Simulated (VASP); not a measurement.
Here is a VASP 6.6.1 calculation.

Contents of INCAR:

```
  PREC = Accurate
  ENCUT = 520
  EDIFF = 1E-8
  ISMEAR = -1
  SIGMA = 0.05
  LREAL = False
  LASPH = True
  NELM = 120
  ALGO = Normal
  ISIF = 2
  LWAVE = False
  LCHARG = False
  GGA = PE
  LEFG = True
  NBANDS = 11
  GGA_COMPAT = False
```

KPOINTS

```
regular mesh
0
Gamma
  13 13 13
```

File POSCAR:

```
C
1.0
    0.0000000000      1.8208078262      1.8208078262
    1.8208078262      0.0000000000      1.8208078262
    1.8208078262      1.8208078262      0.0000000000
C
2
Direct
    0.0000000000      0.0000000000      0.0000000000
    0.2500000000      0.2500000000      0.2500000000
```

Potentials or basis: VASP PAW PBE potentials, release 64 (C).

The run is started by

```sh
$ cat potpaw_PBE.64/C/POTCAR > POTCAR
$ mpirun -np 1 vasp_std > vasp.out
```

Estimate the pressure.

-22.2 GPa.

Estimate the band gap on the k mesh.

4.01 eV, indirect (least direct gap 5.42 eV).

Caveat: without QUAD_EFG the Cq values of the log hold for a quadrupole moment of 1 mb, not for the nuclei. A k mesh can miss the band edges.

Cost: the VASP run behind this (2 atoms in its input) took 9.6 s (wall time) on one MPI rank of Intel Xeon 6975P-C. The host was shared with other jobs, which can slow a run.
